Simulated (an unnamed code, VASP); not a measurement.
One calculation of Nb, two programs

```xyz
3
Lattice="4.9307 0.0000 0.0000 -2.4653 4.2701 0.0000 0.0000 0.0000 3.0227" Properties=species:S:1:pos:R:3 pbc="T T T"
Nb    0.0000    0.0000    0.0000
Nb    0.0000    2.8467    1.5114
Nb    2.4653    1.4234    1.5114
```

Alike in both runs: task relaxation of cell and atoms; functional PBEsol; k mesh 6 × 6 × 6; occupations gaussian, width 0.1 eV; no spin polarisation.

|  | VASP | unnamed code |
| --- | --- | --- |
| version | VASP 6.6.1 | unnamed code |
| potentials or method | VASP PAW PBE potentials, release 64 (Nb_sv), cutoff 500 eV | scalar-relativistic, plane waves, PAW |
| valence electrons in the cell | 39 | 39 |

```tsv
	VASP	unnamed code	unnamed code less VASP
gap on the k mesh at the Fermi level, each at its own relaxed structure (eV)	none	none	-
relaxed volume (Å³/atom)	17.84	17.86	+0.013
relaxed cell length with the largest relative difference (Å)	4.817	4.819	+0.0016
```

VASP's potentials were made for PBE, not for PBEsol. A gap of «none» marks a metal or a gap that the smearing closes.

Noted on VASP's run: the volume moved by over 15 %.
